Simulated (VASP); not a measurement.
A run of VASP 6.6.1:

INCAR

```
PREC     = Accurate       # precision mode
ENCUT    = 520            # plane-wave cutoff, eV
EDIFF    = 1E-6           # SCF threshold, eV
ISMEAR   = -1             # smearing method
SIGMA    = 0.08           # smearing width, eV
LREAL    = False          # projectors in reciprocal space
LASPH    = True           # aspherical terms in the spheres
NELM     = 60             # most SCF steps
ALGO     = Normal         # electronic algorithm
ISIF     = 2              # what is computed and relaxed
LWAVE    = False          # write WAVECAR
LCHARG   = False          # write CHGCAR
GGA      = PS             # functional
NBANDS   = 28             # bands
```

The input KPOINTS:

```
regular mesh
0
Gamma
  7 7 7
```

File POSCAR:

```
BaTiO3
1.0
    3.9998000000      0.0599970000      0.0599970000
    0.0599970000      3.9998000000      0.0599970000
    0.0602700000      0.0602700000      4.0180000000
Ba Ti O
1 1 3
Direct
    0.0000000000      0.0000000000      0.0000000000
    0.5000000000      0.5000000000      0.4820000000
    0.5000000000      0.5000000000      0.0160000000
    0.5000000000      0.0000000000      0.5150000000
    0.0000000000      0.5000000000      0.5150000000
```

Potentials or basis: VASP PAW PBE potentials, release 64 (Ba_sv, Ti_sv, O).

The run is started by

```bash
$ cat potpaw_PBE.64/Ba_sv/POTCAR potpaw_PBE.64/Ti_sv/POTCAR potpaw_PBE.64/O/POTCAR > POTCAR
$ mpirun -np 1 vasp_std > vasp.out
```

Hardware: 1 thread of Intel(R) Xeon(R) 6975P-C (Granite Rapids), on a shared host.

**Question.** Estimate the wall time of this run.

**Answer.** Run time: 80 s on 1 thread of Intel(R) Xeon(R) 6975P-C (Granite Rapids) (shared host), peak memory 0.3 GiB. Counts: scf iterations 16, k points 100.
